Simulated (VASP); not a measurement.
Write the native input for VASP 6.6.1 that does the following.

```
Task                   : relaxation of the atoms
Functional             : PBE
Potentials or basis    : VASP PAW PBE potentials, release 64 (Rb_sv)
Cutoff                 : 520 eV
k mesh                 : 6 × 6 × 1
Occupations            : fermi-dirac, width 0.1 eV
Spin                   : no spin polarisation
Dipole correction      : yes
Further INCAR settings : ALGO = Normal; EDIFF = 1e-06; IBRION = 2; EDIFFG = -0.01; NSW = 32
```

The structure of Rb lies in POSCAR:

```
Rb
1.0
    8.0211376235      0.0000000000      0.0000000000
   -4.0105688117      6.9465089492      0.0000000000
    0.0000000000      0.0000000000     28.1865000000
Rb
6
Direct
    0.1666666667      0.3333333333      0.3681102255
    0.5000000000      1.0000000000      0.4161502719
    0.8333333333      0.6666666667      0.4615372309
    0.1666666667      0.3333333333      0.5384626877
    0.5000000000      1.0000000000      0.5838498951
    0.8333333333      0.6666666667      0.6318896883
```

These files were run (other wordings do the same):

INCAR

```
PREC = Accurate ; ENCUT = 520
EDIFF = 1E-6 ; ISMEAR = -1
SIGMA = 0.1 ; LREAL = F
LASPH = T ; NELM = 100
ALGO = Normal ; ISIF = 2
LWAVE = F ; LCHARG = F
LDIPOL = T ; IDIPOL = 3
DIPOL = 0.5 0.5 0.500 ; GGA = PE
IBRION = 2 ; NSW = 32
EDIFFG = -0.01
```

KPOINTS

```
Automatic mesh
0
Gamma
  6 6 1
```

Potentials or basis: VASP PAW PBE potentials, release 64 (Rb_sv).

Run with:

```console
$ cat potpaw_PBE.64/Rb_sv/POTCAR > POTCAR
$ mpirun -np 1 vasp_std > vasp.out
```

It gave:

```
Band gap on the k mesh : zero (bands 27 and 28 overlap by 0.34 eV)
```

It took 8.2 min on 1 thread of Intel(R) Xeon(R) 6975P-C (Granite Rapids), with other jobs on the host, peak memory 1.3 GiB.
